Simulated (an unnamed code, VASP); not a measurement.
LaScF2: VASP beside the unnamed code

```
La Sc F
1.0
     4.59602    0.00000    0.00000
     0.00000    4.59602    0.00000
     0.00000    0.00000    7.16978
La Sc F
1 1 2
Direct
  0.00000 0.00000 0.50000
  0.50000 0.50000 0.50000
  0.50000 0.50000 0.23179
  0.50000 0.50000 0.76821
```

Alike in both runs: task single point; functional PBE; k mesh 4 × 4 × 4; occupations gaussian, width 0.1 eV; collinear spin.

```csv
,VASP,unnamed code
version,VASP 6.6.1,unnamed code
potentials or method,"VASP PAW PBE potentials, release 64 (La, Sc_sv, F)","scalar-relativistic, plane waves, PAW"
plane-wave cutoff (eV),600,420
valence electrons in the cell,36,36
```

```csv
,VASP,unnamed code,unnamed code less VASP
gap on the k mesh at the Fermi level (eV),none,none,-
pressure (GPa),0.3,0.2,-0.10
"traceless stress, the component that is largest in VASP (GPa)",0.63,0.23,-0.407
rms of the force components (eV/Å),0.053,0.009,-0.0431
net moment per atom (μB),0.12,0.12,-0.001
size of the moment on the site where the two differ most (μB),0.16,0.08,-0.078
```

Site moments also hang on the region over which each program counts them. Atom by atom the forces differ by 0.062 eV/Å (rms over components). A gap of «none» marks a metal or a gap that the smearing closes.

Neither program's run includes spin-orbit coupling.

Time and hardware:

- unnamed code: 44 s of wall time on 1 thread of an Intel Xeon at 2.5 GHz (Skylake/Cascade Lake), started by `dft run input.yaml --threads 1 --pin off --max-ram 2560MiB --backend cpu --events-out ev --progress --plain --runs-dir out`.

Each run was timed once on a shared host, so it is rough. A run may also have computed things that aren't shown. The unnamed code was a development build. These times show the scale of the cost.
